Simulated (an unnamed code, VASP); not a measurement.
# Two plane-wave programs on VO2

The input INCAR:

```
ALGO = Normal
EDIFF = 1E-6
ENCUT = 600
GGA = PS
GGA_COMPAT = F
ISIF = 2
ISMEAR = -1
ISPIN = 2
LASPH = T
LCHARG = F
LMAXMIX = 4
LORBIT = 11
LREAL = F
LWAVE = F
MAGMOM = 1.5 1.5 0 0 0 0
NBANDS = 38
NELM = 200
PREC = Accurate
SIGMA = 0.1
```

File KPOINTS:

```
k-points
0
Gamma
  6 6 9
```

File POSCAR:

```
VO2
1.0
    4.4995963994      0.0000000000      0.0000000000
    0.0000000000      4.4995963994      0.0000000000
    0.0000000000      0.0000000000      2.8497443863
V O
2 4
Direct
    0.0000000000      0.0000000000      0.0000000000
    0.5000000000      0.5000000000      0.5000000000
    0.3050000000      0.3050000000      0.0000000000
    0.1950000000      0.8050000000      0.5000000000
    0.6950000000      0.6950000000      0.0000000000
    0.8050000000      0.1950000000      0.5000000000
```

Input for the unnamed code:

```yaml
crystal:
  lattice:
    - [4.499596399358087, 0.0, 0.0]
    - [0.0, 4.499596399358087, 0.0]
    - [0.0, 0.0, 2.849744386260122]
  atoms:
    - { symbol: V, position: [0.0, 0.0, 0.0], spin: 1.5 }
    - { symbol: V, position: [0.5, 0.5, 0.5], spin: 1.5 }
    - { symbol: O, position: [0.305, 0.305, 0.0] }
    - { symbol: O, position: [0.195, 0.805, 0.5] }
    - { symbol: O, position: [0.695, 0.695, 0.0] }
    - { symbol: O, position: [0.805, 0.195, 0.5] }
basis:
  ecutwfc: 500.0
kpoints:
  mp_grid:
    grid: [6, 6, 9]
hamiltonian:
  xc: pbesol
magnetization:
  spin_polarized: true
scf:
  occupations:
    method: fermi_dirac
```

Alike in both runs: task single point; functional PBEsol; k mesh 6 × 6 × 9; collinear spin.

|  | VASP | unnamed code |
| --- | --- | --- |
| version | VASP 6.6.1 | unnamed code |
| potentials or method | VASP PAW PBE potentials, release 64 (V_sv, O), cutoff 600 eV | plane waves, PAW |
| occupations | fermi-dirac, width 0.1 eV | fermi-dirac |
| valence electrons in the cell | 50 | 50 |

|  | VASP | unnamed code | unnamed code less VASP |
| --- | --- | --- | --- |
| net moment per atom (μB) | 0.33 | 0.33 | 0.000 |
| size of the moment on the site where the two differ most (μB) | 1.01 | 0.79 | -0.219 |

VASP's potentials were made for PBE, not for PBEsol. Site moments also hang on the region over which each program counts them.
